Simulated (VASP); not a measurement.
# Cr (Im-3m) in VASP: density of states with PBE

Aim: the density of states of Cr with PBE.

Program: VASP 6.6.1. These are calculated values, not measurements. Logs are shortened: lines on timing, memory, paths and dates and some standing lists are left out, and cuts for length are marked.

## 1. The cell of the first run

Symmetry: Im-3m, No. 229, cubic system. Conventional cell: a = 2.848 Å, b = 2.848 Å, c = 2.848 Å, α = 90.00°, β = 90.00°, γ = 90.00°. Cr (site symmetry m-3m) has 14 Cr at 2.47 to 2.85 Å within 3.3 Å.

## 2. Density of states, PBE

Input file POSCAR:

```
Cr
1.0
   -1.4242443870      1.4242443870      1.4242443870
    1.4242443870     -1.4242443870      1.4242443870
    1.4242443870      1.4242443870     -1.4242443870
Cr
1
Direct
    0.0000000000      0.0000000000      0.0000000000
```

Input file INCAR.step1:

```
SYSTEM = Cr
ALGO = Normal ; EDIFF = 1E-7
ENCUT = 520 ; GGA = PE
ISIF = 2 ; ISMEAR = -1
LASPH = .True. ; LCHARG = .True.
LMAXMIX = 4 ; LREAL = .False.
LWAVE = .False. ; NBANDS = 12
NELM = 80 ; PREC = Accurate
SIGMA = 0.08
```

Input file KPOINTS.step1:

```
k-points
0
Gamma
  21 21 21
  0 0 0
```

Input file INCAR.step2:

```
SYSTEM = Cr
ALGO = Normal ; EDIFF = 1E-7
ENCUT = 520 ; GGA = PE
ICHARG = 11 ; ISIF = 2
ISMEAR = -5 ; LASPH = .True.
LCHARG = .False. ; LMAXMIX = 4
LORBIT = 11 ; LREAL = .False.
LWAVE = .False. ; NEDOS = 2001
NELM = 80 ; PREC = Accurate
SIGMA = 0.08
```

Input file KPOINTS.step2:

```
k-points
0
Gamma
  32 32 32
  0 0 0
```

Potentials or basis: VASP PAW PBE potentials, release 64 (Cr_pv).

Launch:

```sh
$ cat potpaw_PBE.64/Cr_pv/POTCAR > POTCAR
$ cp INCAR.step1 INCAR
$ cp KPOINTS.step1 KPOINTS
$ mpirun -np 1 vasp_std > vasp.out
$ cp INCAR.step2 INCAR
$ cp KPOINTS.step2 KPOINTS
$ mpirun -np 1 vasp_std > vasp.out
```

OUTCAR:

```text
SYSTEM = Cr
   EDIFF = 1E-7
   ENCUT = 520
   GGA = PE
   ICHARG = 11
   ISIF = 2
   ISMEAR = -5
   LASPH = .True.
   LORBIT = 11
   LREAL = .False.
   NELM = 80
   PREC = Accurate

 ion  position               nearest neighbor table
   1  0.000  0.000  0.000-

  LATTYP: Found a body centered cubic cell.
 ALAT       =     2.8484887740

  Lattice vectors:

 A1 = (  -1.4242443870,   1.4242443870,   1.4242443870)
 A2 = (   1.4242443870,  -1.4242443870,   1.4242443870)
 A3 = (   1.4242443870,   1.4242443870,  -1.4242443870)

Analysis of symmetry for initial positions (statically):
=====================================================================
 Subroutine PRICEL returns:
 Original cell was already a primitive cell.

 Routine SETGRP: Setting up the symmetry group for a
 body centered cubic supercell.

 Subroutine GETGRP returns: Found 48 space group operations
 (whereof 48 operations were pure point group operations)
 out of a pool of 48 trial point group operations.

The static configuration has the point symmetry O_h .

Analysis of symmetry for dynamics (positions and initial velocities):
=====================================================================
 Subroutine PRICEL returns:
 Original cell was already a primitive cell.

 Routine SETGRP: Setting up the symmetry group for a
 body centered cubic supercell.

 Subroutine GETGRP returns: Found 48 space group operations
 (whereof 48 operations were pure point group operations)
 out of a pool of 48 trial point group operations.

The dynamic configuration has the point symmetry O_h .

 Subroutine INISYM returns: Found 48 space group operations
 (whereof 48 operations are pure point group operations),
 and found     1 'primitive' translations

----------------------------------------------------------------------------------------

                                     Primitive cell

  volume of cell :      11.5562

  direct lattice vectors                    reciprocal lattice vectors
    -1.424244387  1.424244387  1.424244387     0.000000000  0.351063346  0.351063346
     1.424244387 -1.424244387  1.424244387     0.351063346  0.000000000  0.351063346
     1.424244387  1.424244387 -1.424244387     0.351063346  0.351063346  0.000000000

  length of vectors
     2.466863641  2.466863641  2.466863641     0.496478545  0.496478545  0.496478545

  position of ions in fractional coordinates (direct lattice)
     0.000000000  0.000000000  0.000000000

  ion indices of the primitive-cell ions
   primitive index   ion index
                 1           1

----------------------------------------------------------------------------------------

 KPOINTS: k-points

Automatic generation of k-mesh.
 Grid dimensions read from file:
 generate k-points for:   32   32   32

 Generating k-lattice:

  Cartesian coordinates                     Fractional coordinates (reciprocal lattice)
     0.000000000  0.010970730  0.010970730     0.031250000  0.000000000  0.000000000
     0.010970730  0.000000000  0.010970730     0.000000000  0.031250000  0.000000000
     0.010970730  0.010970730  0.000000000     0.000000000  0.000000000  0.031250000

  Length of vectors
     0.015514955  0.015514955  0.015514955

  Shift w.r.t. Gamma in fractional coordinates (k-lattice)
     0.000000000  0.000000000  0.000000000

 TETIRR: Found  39615 inequivalent tetrahedra from   196608

 Subroutine IBZKPT returns following result:
 ===========================================

 Found    897 irreducible k-points:

 Following reciprocal coordinates:
            Coordinates               Weight
  0.000000  0.000000  0.000000      1.000000
  0.031250  0.000000  0.000000     12.000000
  0.062500  0.000000  0.000000     12.000000
  0.093750  0.000000  0.000000     12.000000
  0.125000  0.000000  0.000000     12.000000
  0.156250  0.000000  0.000000     12.000000
[... 16 lines left out ...]
  0.187500  0.031250  0.000000     48.000000
  0.218750  0.031250  0.000000     48.000000
 [... further k-points ...]
   k-points           NKPTS =    897   k-points in BZ     NKDIM =    897   number of bands    NBANDS=     10
   number of dos      NEDOS =   2001   number of ions     NIONS =      1
   total plane-waves  NPLWV =   5832
   dimension x,y,z NGX =    18 NGY =   18 NGZ =   18
   dimension x,y,z NGXF=    36 NGYF=   36 NGZF=   36
   ions per type =               1
   NGX,Y,Z   is equivalent  to a cutoff of  12.13, 12.13, 12.13 a.u.
   NGXF,Y,Z  is equivalent  to a cutoff of  24.26, 24.26, 24.26 a.u.
 SYSTEM =  Cr
   PREC   = accura    normal or accurate (medium, high low for compatibility)
   ISTART =      0    job   : 0-new  1-cont  2-samecut
   ICHARG =     11    charge: 1-file 2-atom 10-const
   ISPIN  =      1    spin polarized calculation?
   LNONCOLLINEAR =      F non collinear calculations
   LSORBIT =      F    spin-orbit coupling
   LASPH  =      T    aspherical Exc in radial PAW
   ENCUT  =  520.0 eV  38.22 Ry    6.18 a.u.   4.59  4.59  4.59*2*pi/ulx,y,z
   NELM   =     80;   NELMIN=  2; NELMDL=  0     # of ELM steps
   EDIFF  = 0.1E-06   stopping-criterion for ELM
   LREAL  =      F    real-space projection
   EDIFFG = 0.1E-05   stopping-criterion for IOM
   NSW    =      0    number of steps for IOM
   IBRION =     -1    ionic relax: 0-MD 1-quasi-New 2-CG
   NFREE  =      0    steps in history (QN), initial steepest desc. (CG)
   ISIF   =      2    stress and relaxation
   ISYM   =      2    0-nonsym 1-usesym 2-fastsym
   POTIM  = 0.5000    time-step for ionic-motion
   TEBEG  =    0.0;   TEEND  =   0.0 temperature during run
   PSTRESS=    0.0 pullay stress
   NELECT =      12.0000    total number of electrons
   NUPDOWN=      -1.0000    fix difference up-down
   EMIN   =  10.00;   EMAX   =-10.00  energy-range for DOS
   EFERMI =   0.00;   METHOD = LEGACY
   ISMEAR =    -5;   SIGMA  =   0.08  broadening in eV -4-tet -1-fermi 0-gaus
   EFERMI_NEDOS =   21; number of points for ismear=-14 and -15
   IALGO  =     38    algorithm
   IMIX   =      4    mixing-type and parameters
     AMIX     =   0.40;   BMIX     =  1.00
     AMIX_MAG =   1.60;   BMIX_MAG =  1.00
  volume/ion in A,a.u.               =      11.56        77.98
  Fermi-wavevector in a.u.,A,eV,Ry     =   1.657795  3.132778 37.392661  2.748283
  Thomas-Fermi vector in A             =   2.745486
   LORBIT       =     11    0 simple, 1 ext, 2 COOP (PROOUT), +10 PAW based schemes
   GGA     = PE    functional components
   LHFCALC =     F    Hartree Fock is set to
   AEXX    =    0.0000 exact exchange contribution
   IVDW    =     0    specifies the selected vdW correction
   LEPSILON=     F    determine dielectric tensor
   LRPA    =     F    only Hartree local field effects (RPA)
 non-spin polarized calculation
 Fermi weights with tetrahedron method with Bloechl corrections
  energy-cutoff  :      520.00
  volume of cell :       11.56
 maximum number of plane-waves:       327

 number of electron      11.9999993 magnetization

 Free energy of the ion-electron system (eV)
  ---------------------------------------------------
  ext. energy  EPLUGINS =         0.00000000
  ---------------------------------------------------
  free energy    TOTEN  =        -9.51582779 eV

  energy without entropy =       -9.51582779  energy(sigma->0) =       -9.51582779

 E-fermi :  10.9806     XC(G=0): -13.6715

 val. band max:       10.9940163422   @ k =  -0.1562   0.2188   0.0938
 cond. band min:      10.9317082123   @ k =  -0.1875   0.1875   0.1250
 fundamental gap:     -0.0623081299
 Fermi energy:        10.9806384776

 k-point     1 :       0.0000    0.0000    0.0000
  band No.  band energies     occupation
      1     -31.7632      2.00000
      2     -31.7632      2.00000
      3     -31.7632      2.00000
      4       3.1106      2.00000
      5      10.0539      2.00000
      6      10.0539      2.00000
      7      10.0539      2.00000
      8      12.1062      0.00000
      9      12.1062      0.00000
     10      18.0699      0.00000

 k-point     2 :       0.0312    0.0000    0.0000
  band No.  band energies     occupation
      1     -31.7724      2.00000
      2     -31.7660      2.00000
      3     -31.7632      2.00000
      4       3.1538      2.00000
      5      10.0371      2.00000
      6      10.0515      2.00000
      7      10.0831      2.00000
      8      12.0866      0.00000
      9      12.1073      0.00000
     10      18.0699      0.00000

 k-point     3 :       0.0625    0.0000    0.0000
  band No.  band energies     occupation
      1     -31.7996      2.00000
      2     -31.7743      2.00000
      3     -31.7634      2.00000
      4       3.2822      2.00000
      5       9.9875      2.00000
      6      10.0428      2.00000
      7      10.1700      2.00000
      8      12.0319      0.00000
      9      12.1109      0.00000
     10      18.0699      0.00000

 k-point     4 :       0.0938    0.0000    0.0000
  band No.  band energies     occupation
      1     -31.8436      2.00000
      2     -31.7878      2.00000
      3     -31.7636      2.00000
      4       3.4924      2.00000
      5       9.9079      2.00000
      6      10.0233      2.00000
      7      10.3128      2.00000
      8      11.9539      0.00000
      9      12.1173      0.00000
     10      18.0698      0.00000
[... 222 lines left out ...]
 k-point    22 :       0.1562    0.0312    0.0000
  band No.  band energies     occupation
      1     -32.0183      2.00000
      2     -31.8391      2.00000
      3     -31.7680      2.00000
      4       4.3568      2.00000
      5       9.6082      2.00000
      6       9.8686      2.00000
      7      10.9230      1.42007
      8      11.7568      0.00000
      9      12.1642      0.00000
     10      18.0696      0.00000

 k-point    23 :       0.1875    0.0312    0.0000
  band No.  band energies     occupation
      1     -32.1015      2.00000
      2     -31.8657      2.00000
      3     -31.7686      2.00000
      4       4.7804      2.00000
      5       9.4622      2.00000
      6       9.7908      2.00000
      7      11.2300     -0.07341
      8      11.7314      0.00000
      9      12.1891      0.00000
     10      18.0695      0.00000

 k-point    24 :       0.2188    0.0312    0.0000
  band No.  band energies     occupation
      1     -32.1890      2.00000
      2     -31.8940      2.00000
      3     -31.7692      2.00000
      4       5.2235      2.00000
      5       9.3111      2.00000
      6       9.7261      2.00000
      7      11.5670      0.00000
      8      11.7428      0.00000
      9      12.2189      0.00000
     10      18.0693      0.00000

 [... further k-points ...]
[... 5 lines left out ...]
  --------------------------------------------------------------------------------------
  -------------------------------------------------------------------------------------
  Total       -0.1224055     -0.1224055     -0.1224055      0.0000000     -0.0000000      0.0000000
  in kB      -16.9706340    -16.9706340    -16.9706340      0.0000000     -0.0000000      0.0000000
  external PRESSURE =     -16.9706340 kB  Pullay stress =       0.0000000 kB

 VOLUME and BASIS-vectors are now :
 -----------------------------------------------------------------------------
  energy-cutoff  :      520.00
  volume of cell :       11.56
      direct lattice vectors                 reciprocal lattice vectors
    -1.424244387  1.424244387  1.424244387     0.000000000  0.351063346  0.351063346
     1.424244387 -1.424244387  1.424244387     0.351063346  0.000000000  0.351063346
     1.424244387  1.424244387 -1.424244387     0.351063346  0.351063346  0.000000000

 POSITION                                       TOTAL-FORCE (eV/Angst)
 -----------------------------------------------------------------------------------
      0.00000      0.00000      0.00000        -0.000000      0.000000     -0.000000
 -----------------------------------------------------------------------------------
    total drift:                                0.000000     -0.000000      0.000000

  FREE ENERGIE OF THE ION-ELECTRON SYSTEM (eV)
  ---------------------------------------------------
  free  energy   TOTEN  =        -9.5158277935 eV

  energy  without entropy=       -9.5158277935  energy(sigma->0) =       -9.51582779

 total charge

# of ion       s       p       d       tot
------------------------------------------
    1        0.441   6.407   4.209  11.056
```

Wall time 54 s (1 thread of AMD EPYC 9R45 (Zen 5), shared host); peak memory 0.25 GiB.

What came out:

```
Valence electrons inside the program's atomic spheres : Cr 11.06
```

Caveat: the run has no spin polarisation; tetrahedron occupations give inexact forces and stress in metals. Spin polarisation is off, so any magnetic state and its effect on volume and gap are missing.
